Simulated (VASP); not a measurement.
PtSe2: single point with PBEsol

The system is PtSe2, a sheet with vacuum.

```
Se Pt
1.0
     3.70023    0.00000    0.00000
    -1.85012    3.20450    0.00000
     0.00000    0.00000   29.04000
Se Pt
2 1
Direct
  0.33333 0.66667 0.24155
  0.66667 0.33333 0.33076
  0.00000 0.00000 0.28616
```

| Quantity | Value |
| --- | --- |
| Program | VASP 6.6.1 |
| Task | single point |
| Functional | PBEsol |
| Potentials or basis | VASP PAW PBE potentials, release 64 (Se, Pt) |
| Cutoff | 400 eV |
| k mesh | 12 × 12 × 1 |
| Occupations | gaussian, width 0.03 eV |
| Spin | no spin polarisation |
| Dipole correction | yes |
| Further INCAR settings | ALGO = Normal; EDIFF = 1e-06; NBANDS = 18; NELMDL = -8 |

```
Largest force          : 0.013 eV/Å
Band gap on the k mesh : 1.41 eV (least direct gap 1.63 eV)
```

Forces in eV/Å, atoms in the order of the input:
```
Se   0.000  0.000 -0.013
Se   0.000  0.000  0.013
Pt   0.000  0.000  0.000
```

Levels at points of the mesh, in eV from the valence-band top:
```
           k point  band 7  band 8  band 9  band 10  band 11  band 12  band 13  band 14  band 15  band 16
(0.00, 0.00, 0.00)   -2.95   -1.23   -0.63     0.00     0.00     3.08     3.08     4.64     5.23     5.58
(0.50, 0.00, 0.00)   -2.38   -2.35   -2.00    -1.90    -1.44     2.49     2.82     4.72     6.12     7.71
```

Wall time 4.6 min on 1 thread of Intel Xeon 8481C, with other jobs on the host, peak memory 0.33 GiB.

Caveat: the PAW data sets were made with another functional, which shifts forces and pressure a little; spin-orbit coupling is left out, which moves the levels of the heavy elements.
